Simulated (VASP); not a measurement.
In3SbTe2:

```
CELL_PARAMETERS angstrom
4.47375 0.00000 0.00000
0.00000 6.25204 0.00000
-2.23687 -3.12602 6.51279
ATOMIC_POSITIONS crystal
In 0.00000 0.00000 0.00000
In 0.66096 0.66096 0.32192
In 0.33904 0.33904 0.67808
Sb 0.00000 0.50000 0.00000
Te 0.67127 0.17127 0.34254
Te 0.32873 0.82873 0.65746
```

Base run:

- Program: VASP 6.6.1
- Functional: r2SCAN
- Potentials or basis: VASP PAW PBE potentials, release 64 (In_d, Sb, Te)
- Cutoff: 550 eV
- k mesh: 6 × 6 × 6
- Occupations: gaussian, width 0.05 eV
- Spin: no spin polarisation

Its results: band gap on the k mesh zero (bands 28 and 29 overlap by 2.18 eV); pressure -1.5 GPa; largest force 0.127 eV/Å.

Question: The run is repeated on the same cell with these changes: functional from r2SCAN to PBEsol; cutoff from 550 eV to 500 eV. What comes out?

Answer: Band gap on the k mesh zero (bands 28 and 29 overlap by 2.02 eV); pressure -2.8 GPa; largest force 0.085 eV/Å.

Caveats: the PAW data sets were made with another functional, which shifts forces and pressure a little; spin-orbit coupling is left out, which moves the levels of the heavy elements.

Wall times with 6 atoms in the input: PBEsol single point, 3.5 min; r2SCAN single point, 15 min. They ran on one MPI rank of virtual AMD Turin. Launch command: `mpirun -np 1 vasp_std > vasp.out`. The times give a sense of scale, and aren't a controlled comparison. The hosts were shared with other jobs.
